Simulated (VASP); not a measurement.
Runs of VASP 6.6.1 on W. The structure is that of space group Im-3m (No. 229), or close to it. The cells are those of the table. 

| task | cell | k mesh | gap on the mesh (eV) | pressure (GPa) |
| --- | --- | --- | --- | --- |
| single point | a = 2.743 Å, angles 109.5°, 1 atom | 18 × 18 × 18 | none | -7.7 |
| single point | a = 2.795 Å, angles 109.5°, 1 atom | 18 × 18 × 18 | none | -23.0 |
| relaxation of cell and atoms | relaxed from a = 2.718 Å, angles 109.5°, 1 atom | 18 × 18 × 18 | none | 0.0 |
| single point | a = 2.632 Å, angles 109.5°, 1 atom | 18 × 18 × 18 | none | 40.9 |
| single point | a = 2.718 Å, angles 109.5°, 1 atom | 8 × 8 × 8 | none | 1.9 |
| single point | a = 2.716 Å, angles 109.5°, 1 atom | 18 × 18 × 18 | none | 1.9 |
| single point | a = 2.769 Å, angles 109.5°, 1 atom | 18 × 18 × 18 | none | (a) |

Alike in all rows: level LDA; potentials or basis VASP PAW LDA potentials, release 64 (W_sv); no spin polarisation; cutoff (eV) 500; smearing gaussian 0.1 eV.

Problem. Fill in the values left out.

Solution. (a) -16.0.

Caveats: spin-orbit coupling is left out, which moves the levels of the heavy elements; the cell stands under tension (at least some runs); the cell stands under pressure (at least some runs).

A k mesh can miss the band edges, and the runs leave out spin-orbit coupling on W.

A gap of «none» marks levels without a gap at the run's occupations.

Wall times: LDA single point (6 runs), 4.9 to 27 s each; LDA cell relaxation, 46 s. They ran on one MPI rank of Intel Xeon (Emerald Rapids) or Intel Xeon 8481C. Launch command: `mpirun -np 1 vasp_std > vasp.out`. This isn't a like-for-like benchmark. The hosts were shared, so the times are rough.
